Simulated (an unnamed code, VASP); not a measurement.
## Ir in VASP and in the unnamed code

File POSCAR:

```
Ir
1.0
    0.0000000000      3.1616717743      3.1616717743
    3.1616717743      0.0000000000      3.1616717743
    3.1616717743      3.1616717743      0.0000000000
Ir
2
Direct
    0.5000000000      0.5000000000      0.5000000000
    0.7500000000      0.7500000000      0.7500000000
```

The input INCAR.step1:

```
SYSTEM = Ir
PREC     = Accurate       ! precision mode
ENCUT    = 600            ! plane-wave cutoff, eV
ISMEAR   = 0              ! smearing method
SIGMA    = 0.1            ! smearing width, eV
LREAL    = .False.        ! projectors in reciprocal space
LASPH    = .True.         ! aspherical terms in the spheres
NELM     = 80             ! most SCF steps
GGA      = PE             ! functional
ALGO     = Normal         ! electronic algorithm
EDIFF    = 1E-4           ! SCF threshold, eV
LWAVE    = .True.         ! write WAVECAR
LCHARG   = .False.        ! write CHGCAR
```

INCAR.step2

```
SYSTEM = Ir
PREC     = Accurate       ! precision mode
ENCUT    = 600            ! plane-wave cutoff, eV
EDIFF    = 1E-6           ! SCF threshold, eV
ISMEAR   = 0              ! smearing method
SIGMA    = 0.1            ! smearing width, eV
LREAL    = .False.        ! projectors in reciprocal space
LASPH    = .True.         ! aspherical terms in the spheres
NELM     = 80             ! most SCF steps
ALGO     = Normal         ! electronic algorithm
ISIF     = 3              ! what is computed and relaxed
LWAVE    = .False.        ! write WAVECAR
LCHARG   = .False.        ! write CHGCAR
METAGGA  = R2SCAN         ! meta-GGA
LMIXTAU  = .True.       
IBRION   = 2              ! ionic algorithm
NSW      = 80             ! ionic steps
EDIFFG   = -0.05          ! ionic threshold
ISTART   = 1
```

KPOINTS

```
regular mesh
0
Gamma
  6 6 6
  0 0 0
```

Input for the unnamed code:

```yaml
crystal:
  lattice:
    - [0.0, 3.1616717743, 3.1616717743]
    - [3.1616717743, 0.0, 3.1616717743]
    - [3.1616717743, 3.1616717743, 0.0]
  atoms:
    - { symbol: Ir, position: [0.5, 0.5, 0.5] }
    - { symbol: Ir, position: [0.75, 0.75, 0.75] }
basis:
  ecutwfc: 500
kpoints:
  mp_grid: { grid: [6, 6, 6] }
hamiltonian:
  xc: r2scan
scf:
  occupations: { method: gaussian, width: 0.1 }
output:
  forces: true
  stress: true
  eigenvalues: true
relax:
  adjacent_minimum: "off"
  f_tol: 0.05
  max_steps: 60
  cell: { stress_tol: 0.5 }
```

Alike in both runs: task relaxation of cell and atoms; functional r2SCAN; k mesh 6 × 6 × 6; occupations gaussian, width 0.1 eV; no spin polarisation.

```csv
,VASP,unnamed code
version,VASP 6.6.1,unnamed code
potentials or method,"VASP PAW PBE potentials, release 64 (Ir), cutoff 600 eV","scalar-relativistic, plane waves, PAW"
valence electrons in the cell,18,34
```

|  | VASP | unnamed code | unnamed code less VASP |
| --- | --- | --- | --- |
| gap on the k mesh at the Fermi level, each at its own relaxed structure (eV) | none | none | - |
| relaxed volume (Å³/atom) | 21.22 | 21.14 | -0.077 |
| relaxed length of the cell vector where the two differ most in proportion (Å) | 3.915 | 3.910 | -0.0048 |

VASP's potentials were made for PBE, not for r2SCAN. A gap of «none» marks a metal or a gap that the smearing closes. VASP's potentials hold 18 valence electrons a cell and the unnamed code's 34, so a difference there can come from the potentials and not from the codes.

Spin-orbit coupling is off throughout. Noted on VASP's run: the volume moved by over 15 %.

Cost of the runs:

- unnamed code: 15 s of wall time on 1 thread of an Intel Xeon Platinum 8488C (Sapphire Rapids), started by `dft run input.yaml --threads 1 --pin off --max-ram 2560MiB --backend cpu --events-out ev --progress --plain --runs-dir out`.

Each run was timed once on a shared host, so it is rough. The unnamed code's time covers its whole relaxation, of 6 steps. The unnamed code was a development build. These times show the scale of the cost.
